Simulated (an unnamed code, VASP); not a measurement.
**AlIn3Cl in VASP and in the unnamed code**

```xyz
5
Lattice="5.4082 0.0000 0.0000 0.0000 5.4082 0.0000 0.0000 0.0000 5.4082" Properties=species:S:1:pos:R:3 pbc="T T T"
Al    0.0000    0.0000    0.0000
In    2.7041    0.0000    0.0000
In    0.0000    2.7041    0.0000
In    0.0000    0.0000    2.7041
Cl    2.7041    2.7041    2.7041
```

Change from the starting cell: species swapped into the SrVO3 type (Pm-3m, No. 221).

Alike in both runs: functional PBE; k mesh 4 × 4 × 4; occupations gaussian, width 0.1 eV; no spin polarisation.

The unnamed code relaxed the structure, and its values are those at the end. VASP's run is a single point on that final structure, the one shown.

```csv
,VASP,unnamed code
version,VASP 6.6.1,unnamed code
potentials or method,"VASP PAW PBE potentials, release 64 (Al, In_d, Cl)","scalar-relativistic, plane waves, PAW"
plane-wave cutoff (eV),520,420
valence electrons in the cell,49,49
```

|  | VASP | unnamed code | unnamed code less VASP |
| --- | --- | --- | --- |
| gap on the k mesh at the Fermi level (eV) | none | none | - |
| pressure (GPa) | 0.0 | 0.0 | +0.05 |

A gap of «none» marks a metal or a gap that the smearing closes.

Cost of the runs:

|  | VASP | unnamed code |
| --- | --- | --- |
| wall time | not given | 25 s |
| run on | 1 core | 1 thread |
| processor | Intel Xeon Platinum 8559C (Emerald Rapids) | Arm Neoverse V1 |
| launch command | `mpirun -np 1 vasp_std > vasp.out` | `dft run input.yaml --threads 1 --pin off --max-ram 2048MiB --backend cpu --events-out ev --progress --plain --runs-dir out` |

Each run was timed once on a host shared with other jobs, which can slow it. The unnamed code's time covers its whole relaxation, of 9 steps. The unnamed code was a development build.
